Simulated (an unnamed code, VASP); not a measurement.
One calculation of TiH, two programs

```xyz
4
Lattice="2.9475 0.0000 0.0000 0.0000 2.9475 0.0000 0.0000 0.0000 4.5681" Properties=species:S:1:pos:R:3 pbc="T T T"
Ti    1.5646    0.0536    2.1790
Ti    2.9363    1.5124    0.0726
H     0.0263    2.8791    1.1479
H     0.0172    2.9384    3.3510
```

Alike in both runs: task single point; functional PBEsol; k mesh 5 × 5 × 4; occupations methfessel-paxton of order 1, width 0.1 eV; no spin polarisation.

|  | VASP | unnamed code |
| --- | --- | --- |
| version | VASP 6.6.1 | unnamed code |
| potentials or method | VASP PAW PBE potentials, release 64 (Ti_sv, H), cutoff 500 eV | plane waves, PAW |
| valence electrons in the cell | 26 | 26 |

```csv
,VASP,unnamed code,unnamed code less VASP
pressure (GPa),-1.7,-1.5,+0.16
"traceless stress, the component that is largest in VASP (GPa)",2.55,2.54,-0.005
rms of the force components (eV/Å),0.652,0.652,+0.0003
```

VASP's potentials were made for PBE, not for PBEsol. Atom by atom the forces differ by 0.001 eV/Å (rms over components). The unnamed code's warnings: stress scf threshold loose.

The k mesh is coarse, so the values compare programs but aren't converged.
